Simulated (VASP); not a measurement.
# As in VASP: single point with PBE+D3(BJ)

Aim: the single point of As with PBE+D3(BJ).

All numbers are computed with VASP 6.6.1; they aren't measurements. Logs are shortened: lines on timing, memory, paths and dates and some standing lists are left out, and cuts for length are marked.

## Step 1: The cell of the first run

The cell holds a slab with vacuum, 6 atoms: a = 6.374 Å, b = 6.374 Å, c = 23.405 Å, α = 90.00°, β = 90.00°, γ = 120.00°.

## Step 2: Single point, PBE+D3(BJ)

Contents of INCAR:

```
SYSTEM = As
PREC     = Accurate       ! precision mode
ENCUT    = 400            ! plane-wave cutoff, eV
EDIFF    = 1E-6           ! SCF threshold, eV
ISMEAR   = 0              ! smearing method
SIGMA    = 0.04           ! smearing width, eV
LREAL    = .False.        ! projectors in reciprocal space
LASPH    = .True.         ! aspherical terms in the spheres
NELM     = 120            ! most SCF steps
ALGO     = Normal         ! electronic algorithm
ISIF     = 2              ! what is computed and relaxed
LWAVE    = .False.        ! write WAVECAR
LCHARG   = .False.        ! write CHGCAR
LDIPOL   = .True.       
IDIPOL   = 3            
DIPOL    = 0.5 0.5 0.646
GGA      = PE             ! functional
IVDW     = 12             ! dispersion correction
NBANDS   = 24             ! bands
GGA_COMPAT= .False.      
NELMDL   = -8
```

Contents of KPOINTS:

```
regular mesh
0
Gamma
  6 6 1
  0 0 0
```

Contents of POSCAR:

```
As
1.0
    3.1868768963      5.5198327019      0.0000000000
   -6.3737537926      0.0000000000      0.0000000000
    0.0000000000      0.0000000000     23.4049971489
As
6
Direct
    0.3333333333      0.1666666667      0.6119860285
    0.0000000000      0.5000000000      0.6129232505
    0.6666666667      0.8333333333      0.6233137932
    0.0202400220      0.8347085645      0.6759914014
    0.6652914355      0.1855314575      0.6759914014
    0.3144685425      0.4797599780      0.6759914014
```

Potentials or basis: VASP PAW PBE potentials, release 64 (As).

Command:

```console
$ cat potpaw_PBE.64/As/POTCAR > POTCAR
$ mpirun -np 1 vasp_std > vasp.out
```

OUTCAR:

```text
SYSTEM = As
   PREC = Accurate
   ENCUT = 400
   EDIFF = 1E-6
   ISMEAR = 0
   LREAL = .False.
   LASPH = .True.
   NELM = 120
   ISIF = 2
   GGA = PE
   IVDW = 12
   NELMDL = -8
 IVDW          = 12

 ion  position               nearest neighbor table
   1  0.333  0.167  0.612-   6 2.55   4 2.55   5 2.55
   2  0.000  0.500  0.613-   4 2.54   6 2.54   5 2.54
   3  0.667  0.833  0.623-   4 2.56   6 2.56   5 2.56
   4  0.020  0.835  0.676-   2 2.54   1 2.55   3 2.56
   5  0.665  0.186  0.676-   2 2.54   1 2.55   3 2.56
   6  0.314  0.480  0.676-   2 2.54   1 2.55   3 2.56

  LATTYP: Found a hexagonal cell.
 ALAT       =     6.3737537926
 C/A-ratio  =     3.6720899348

  Lattice vectors:

 A1 = (   3.1868768963,   5.5198327019,   0.0000000000)
 A2 = (  -6.3737537926,   0.0000000000,   0.0000000000)
 A3 = (   0.0000000000,   0.0000000000,  23.4049971489)

Analysis of symmetry for initial positions (statically):
=====================================================================
 Subroutine PRICEL returns:
 Original cell was already a primitive cell.

 Routine SETGRP: Setting up the symmetry group for a
 hexagonal supercell.

 Subroutine GETGRP returns: Found  3 space group operations
 (whereof  1 operations were pure point group operations)
 out of a pool of 24 trial point group operations.

The static configuration has the point symmetry C_1 .
 The point group associated with its full space group is C_3 .

Analysis of symmetry for dynamics (positions and initial velocities):
=====================================================================
 Subroutine PRICEL returns:
 Original cell was already a primitive cell.

 Routine SETGRP: Setting up the symmetry group for a
 hexagonal supercell.

 Subroutine GETGRP returns: Found  3 space group operations
 (whereof  1 operations were pure point group operations)
 out of a pool of 24 trial point group operations.

The dynamic configuration has the point symmetry C_1 .
 The point group associated with its full space group is C_3 .

 Subroutine INISYM returns: Found  3 space group operations
 (whereof  1 operations are pure point group operations),
 and found     1 'primitive' translations

----------------------------------------------------------------------------------------

                                     Primitive cell

  volume of cell :     823.4359

  direct lattice vectors                    reciprocal lattice vectors
     3.186876896  5.519832702  0.000000000     0.000000000  0.181164911  0.000000000
    -6.373753793  0.000000000  0.000000000    -0.156893415  0.090582455  0.000000000
     0.000000000  0.000000000 23.404997149     0.000000000  0.000000000  0.042725918

  length of vectors
     6.373753793  6.373753793 23.404997149     0.181164911  0.181164911  0.042725918

  position of ions in fractional coordinates (direct lattice)
     0.333333333  0.166666667  0.611986028
     0.000000000  0.500000000  0.612923251
     0.666666667  0.833333333  0.623313793
     0.020240022  0.834708564  0.675991401
     0.665291436  0.185531457  0.675991401
     0.314468543  0.479759978  0.675991401

  ion indices of the primitive-cell ions
   primitive index   ion index
                 1           1
                 2           2
                 3           3
                 4           4
                 5           5
                 6           6

----------------------------------------------------------------------------------------

 KPOINTS: regular mesh

Automatic generation of k-mesh.
 Grid dimensions read from file:
 generate k-points for:    6    6    1

 Generating k-lattice:

  Cartesian coordinates                     Fractional coordinates (reciprocal lattice)
     0.000000000  0.030194152  0.000000000     0.166666667  0.000000000  0.000000000
    -0.026148903  0.015097076  0.000000000     0.000000000  0.166666667  0.000000000
     0.000000000  0.000000000  0.042725918     0.000000000  0.000000000  1.000000000

  Length of vectors
     0.030194152  0.030194152  0.042725918

  Shift w.r.t. Gamma in fractional coordinates (k-lattice)
     0.000000000  0.000000000  0.000000000

 Subroutine IBZKPT returns following result:
 ===========================================

 Found      8 irreducible k-points:

 Following reciprocal coordinates:
            Coordinates               Weight
  0.000000  0.000000  0.000000      1.000000
  0.166667  0.000000  0.000000      6.000000
  0.333333  0.000000  0.000000      6.000000
  0.500000  0.000000  0.000000      3.000000
  0.166667  0.166667  0.000000      6.000000
  0.333333  0.166667  0.000000      6.000000
 -0.333333  0.500000  0.000000      6.000000
  0.333333  0.333333  0.000000      2.000000
   k-points           NKPTS =      8   k-points in BZ     NKDIM =      8   number of bands    NBANDS=     24
   number of dos      NEDOS =    301   number of ions     NIONS =      6
   total plane-waves  NPLWV = 282240
   dimension x,y,z NGX =    42 NGY =   42 NGZ =  160
   dimension x,y,z NGXF=    84 NGYF=   84 NGZF=  320
   ions per type =               6
   NGX,Y,Z   is equivalent  to a cutoff of  10.95, 10.95, 11.36 a.u.
   NGXF,Y,Z  is equivalent  to a cutoff of  21.91, 21.91, 22.73 a.u.
 SYSTEM =  As
   PREC   = accura    normal or accurate (medium, high low for compatibility)
   ISTART =      0    job   : 0-new  1-cont  2-samecut
   ICHARG =      2    charge: 1-file 2-atom 10-const
   ISPIN  =      1    spin polarized calculation?
   LNONCOLLINEAR =      F non collinear calculations
   LSORBIT =      F    spin-orbit coupling
   LASPH  =      T    aspherical Exc in radial PAW
   ENCUT  =  400.0 eV  29.40 Ry    5.42 a.u.  10.39 10.39 38.17*2*pi/ulx,y,z
   NELM   =    120;   NELMIN=  2; NELMDL= -8     # of ELM steps
   EDIFF  = 0.1E-05   stopping-criterion for ELM
   LREAL  =      F    real-space projection
   EDIFFG = 0.1E-04   stopping-criterion for IOM
   NSW    =      0    number of steps for IOM
   IBRION =     -1    ionic relax: 0-MD 1-quasi-New 2-CG
   NFREE  =      0    steps in history (QN), initial steepest desc. (CG)
   ISIF   =      2    stress and relaxation
   ISYM   =      2    0-nonsym 1-usesym 2-fastsym
   POTIM  = 0.5000    time-step for ionic-motion
   TEBEG  =    0.0;   TEEND  =   0.0 temperature during run
   PSTRESS=    0.0 pullay stress
   NELECT =      30.0000    total number of electrons
   NUPDOWN=      -1.0000    fix difference up-down
   EMIN   =  10.00;   EMAX   =-10.00  energy-range for DOS
   EFERMI =   0.00;   METHOD = LEGACY
   ISMEAR =     0;   SIGMA  =   0.04  broadening in eV -4-tet -1-fermi 0-gaus
   EFERMI_NEDOS =   21; number of points for ismear=-14 and -15
   IALGO  =     38    algorithm
   IMIX   =      4    mixing-type and parameters
     AMIX     =   0.40;   BMIX     =  1.00
     AMIX_MAG =   1.60;   BMIX_MAG =  1.00
  volume/ion in A,a.u.               =     137.24       926.14
  Fermi-wavevector in a.u.,A,eV,Ry     =   0.542715  1.025583  4.007457  0.294540
  Thomas-Fermi vector in A             =   1.570869
   LORBIT       =      0    0 simple, 1 ext, 2 COOP (PROOUT), +10 PAW based schemes
   GGA     = PE    functional components
   LHFCALC =     F    Hartree Fock is set to
   AEXX    =    0.0000 exact exchange contribution
   IVDW    =    12    specifies the selected vdW correction
   LEPSILON=     F    determine dielectric tensor
   LRPA    =     F    only Hartree local field effects (RPA)
 non-spin polarized calculation
 Gauss-broadening in eV      SIGMA  =   0.04
  energy-cutoff  :      400.00
  volume of cell :      823.44
 maximum number of plane-waves:     14994
 NGX is ok and might be reduce to    42

 dipolmoment           0.000000      0.000000     -0.000000 electrons x Angstroem

 number of electron      29.9999997 magnetization

 dipolmoment           0.000000      0.000000      0.000615 electrons x Angstroem

 Free energy of the ion-electron system (eV)
  ---------------------------------------------------
  ext. energy  EPLUGINS =         0.00000000
  ---------------------------------------------------
  free energy    TOTEN  =       -27.86482796 eV

  energy without entropy =      -27.86482796  energy(sigma->0) =      -27.86482796

 E-fermi :  -3.6938     XC(G=0):  -2.2002

 val. band max:       -3.8741045351   @ k =   0.0000   0.0000   0.0000
 cond. band min:      -2.2727873585   @ k =   0.3333   0.3333   0.0000
 fundamental gap:      1.6013171766
 Fermi energy:        -3.6938274543

 k-point     1 :       0.0000    0.0000    0.0000
  band No.  band energies     occupation
      1     -16.9156      2.00000
      2     -13.6884      2.00000
      3     -13.6208      2.00000
      4     -13.6208      2.00000
      5     -13.5667      2.00000
      6     -10.9774      2.00000
[... 16 lines left out ...]
     23       0.5755      0.00000
     24       0.7046      0.00000

 k-point     2 :       0.1667    0.0000    0.0000
  band No.  band energies     occupation
      1     -16.8011      2.00000
      2     -14.3922      2.00000
      3     -14.1723      2.00000
      4     -13.1074      2.00000
      5     -12.8890      2.00000
      6     -10.9788      2.00000
[... 16 lines left out ...]
     23       0.3703      0.00000
     24       0.7538      0.00000

 k-point     3 :       0.3333    0.0000    0.0000
  band No.  band energies     occupation
      1     -16.4636      2.00000
      2     -15.1908      2.00000
      3     -14.5282      2.00000
      4     -12.8746      2.00000
      5     -12.0842      2.00000
      6     -11.0556      2.00000
[... 16 lines left out ...]
     23       0.5221      0.00000
     24       0.7091      0.00000
[... 82 lines left out ...]
 k-point     7 :      -0.3333    0.5000    0.0000
  band No.  band energies     occupation
      1     -16.1389      2.00000
      2     -15.4972      2.00000
      3     -14.9534      2.00000
      4     -12.4422      2.00000
      5     -11.8200      2.00000
      6     -11.2482      2.00000
[... 16 lines left out ...]
     23       0.4015      0.00000
     24       0.6977      0.00000

 k-point     8 :       0.3333    0.3333    0.0000
  band No.  band energies     occupation
      1     -15.6876      2.00000
      2     -15.6780      2.00000
      3     -15.4383      2.00000
      4     -11.7736      2.00000
      5     -11.7558      2.00000
      6     -11.7122      2.00000
[... 16 lines left out ...]
     23       0.7035      0.00000
     24       0.7056      0.00000

------------------------ aborting loop because EDIFF is reached ----------------------------------------

 vacuum level on the upper side and lower side of the slab       (xc-potential included)        -0.006        -0.008

 Edisp (eV)   -1.19208

 E8    (eV) :    -0.5414

  FORCE on cell =-STRESS in cart. coord.  units (eV):
  Direction    XX          YY          ZZ          XY          YZ          ZX
  --------------------------------------------------------------------------------------
  -------------------------------------------------------------------------------------
  Total      -4.32874    -4.32874    -1.69187    -0.00000    -0.00000     0.00000
  in kB      -8.42253    -8.42253    -3.29191    -0.00000    -0.00000     0.00000
  external pressure =       -6.71 kB  Pullay stress =        0.00 kB

 VOLUME and BASIS-vectors are now :
 -----------------------------------------------------------------------------
  energy-cutoff  :      400.00
  volume of cell :      823.44
      direct lattice vectors                 reciprocal lattice vectors
     3.186876896  5.519832702  0.000000000     0.000000000  0.181164911  0.000000000
    -6.373753793  0.000000000  0.000000000    -0.156893415  0.090582455  0.000000000
     0.000000000  0.000000000 23.404997149     0.000000000  0.000000000  0.042725918

 POSITION                                       TOTAL-FORCE (eV/Angst)
 -----------------------------------------------------------------------------------
     -0.00000      1.83994     14.32353         0.000000      0.000000      0.551931
     -3.18688      0.00000     14.34547         0.000000      0.000000      0.485326
     -3.18688      3.67989     14.58866         0.000000      0.000000      0.101685
     -5.25572      0.11172     15.82158        -0.108431     -0.193308     -0.379647
      0.93767      3.67230     15.82158         0.221625      0.002750     -0.379647
     -2.05570      1.73581     15.82158        -0.113195      0.190558     -0.379647
 -----------------------------------------------------------------------------------
    total drift:                                0.000000      0.000000     -0.000042

  FREE ENERGIE OF THE ION-ELECTRON SYSTEM (eV)
  ---------------------------------------------------
  free  energy   TOTEN  =       -29.0569070024 eV

  energy  without entropy=      -29.0569070024  energy(sigma->0) =      -29.05690700

 vacuum level on the upper side and lower side of the slab         1.529         1.527
```

Run time: 4.2 min. Hardware: 1 thread of Intel Xeon 8481C, shared host; peak memory 0.59 GiB.

What came out:

```
Free energy                : -29.0569 eV
Largest force              : 0.552 eV/Å
Band gap on the k mesh     : 1.60 eV
Dispersion energy per atom : -0.199 eV
```

Forces on the atoms (eV/Å):
```
As   0.000  0.000  0.552
As   0.000  0.000  0.485
As   0.000  0.000  0.102
As  -0.108 -0.193 -0.380
As   0.222  0.003 -0.380
As  -0.113  0.191 -0.380
```
